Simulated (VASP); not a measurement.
# Mo4N: single point with PBEsol

System: Mo4N, a slab with vacuum.

```
Mo N
1.0
     3.12943    0.00000    0.00000
     0.00000    3.12943    0.00000
     0.00000    0.00000   20.04335
Mo N
4 1
Direct
  0.50000 0.50000 0.19957
  0.00000 0.00000 0.27763
  0.50000 0.50000 0.35800
  0.00000 0.00000 0.42624
  0.50000 0.50000 0.45684
```

- Program: VASP 6.6.1
- Task: single point
- Functional: PBEsol
- Potentials or basis: VASP PAW PBE potentials, release 64 (Mo_sv, N)
- Cutoff: 520 eV
- k mesh: 9 × 9 × 1
- Occupations: gaussian, width 0.1 eV
- Spin: no spin polarisation

```json
{
 "Largest force": "5.003 eV/Å",
 "Band gap on the k mesh": "zero (an odd number of electrons rules out a gap without spin polarisation)"
}
```

Forces in eV/Å, atoms in the order of the input:
```
Mo   0.000  0.000  1.519
Mo   0.000  0.000 -1.639
Mo   0.000  0.000 -4.942
Mo   0.000  0.000  5.003
N    0.000  0.000  0.059
```

Levels at points of the mesh, in eV from the Fermi level:
```
           k point  band 29  band 30  band 31  band 32  band 33  band 34
(0.00, 0.00, 0.00)    -1.34    -0.69    -0.69    -0.08     0.08     0.31
```

Run time: 3.2 min on 1 thread of AMD EPYC 7R13, with other jobs on the host, peak memory 0.32 GiB.

Caveat: the PAW data sets were made with another functional, which shifts forces and pressure a little.
